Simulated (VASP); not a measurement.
Wanted: the native input for a VASP 6.6.1 run.

- Task: single point
- Functional: LDA
- Potentials or basis: VASP PAW PBE potentials, release 64 (Ho, O)
- Cutoff: 600 eV
- k mesh: 7 × 7 × 6
- Occupations: gaussian, width 0.05 eV
- Spin: collinear spin, ferromagnetic start
- Starting moments: [4.0, 0.0] μB
- Hubbard terms: Ho f U = 1.0 eV
- Dipole correction: no
- Further INCAR settings: ALGO = Normal; EDIFF = 1e-06; NBANDS = 24

The structure of HoO lies in POSCAR:

```
HoO
1.0
    3.0640300800      0.0000000000      0.0000000000
   -1.5320150400      2.6535278900      0.0000000000
    0.0000000000      0.0000000000      2.9903415500
Ho O
1 1
Direct
    0.0000000000      0.0000000000      0.0000000000
    0.6666666667      0.3333333333      0.5000000000
```

One way to write it, as run:

INCAR

```
SYSTEM = HoO
PREC = Accurate ; ENCUT = 600
EDIFF = 1E-6 ; ISMEAR = 0
SIGMA = 0.05 ; LREAL = .False.
LASPH = .True. ; NELM = 200
ALGO = Normal ; ISIF = 2
LWAVE = .False. ; LCHARG = .False.
ISPIN = 2 ; MAGMOM = 4 0
LORBIT = 11 ; LMAXMIX = 6
LDAU = .True. ; LDAUTYPE = 2
LDAUL = 3 -1 ; LDAUU = 1 0
LDAUJ = 0 0 ; LDAUPRINT = 1
GGA = CA ; NBANDS = 24
GGA_COMPAT = .False.
```

KPOINTS

```
Automatic mesh
0
Gamma
  7 7 6
  0 0 0
```

Potentials or basis: VASP PAW PBE potentials, release 64 (Ho, O).

Run with:

```sh
$ cat potpaw_PBE.64/Ho/POTCAR potpaw_PBE.64/O/POTCAR > POTCAR
$ mpirun -np 1 vasp_std > vasp.out
```

Results of the run:

The pressure is 17.0 GPa, the net moment is 3.42 μB per cell and the site moments are Ho +3.41; O +0.00 μB. The valence electrons inside the program's atomic spheres are Ho 18.85; O 5.03.

Caveat: the magnetic or orbital state may not be the lowest; the stress differs along the axes, from 13 to 19 GPa; the PAW data sets were made with another functional, which shifts forces and pressure a little.

It took 5.5 min on 1 thread of Intel Xeon 8481C, on a shared host, peak memory 0.18 GiB.
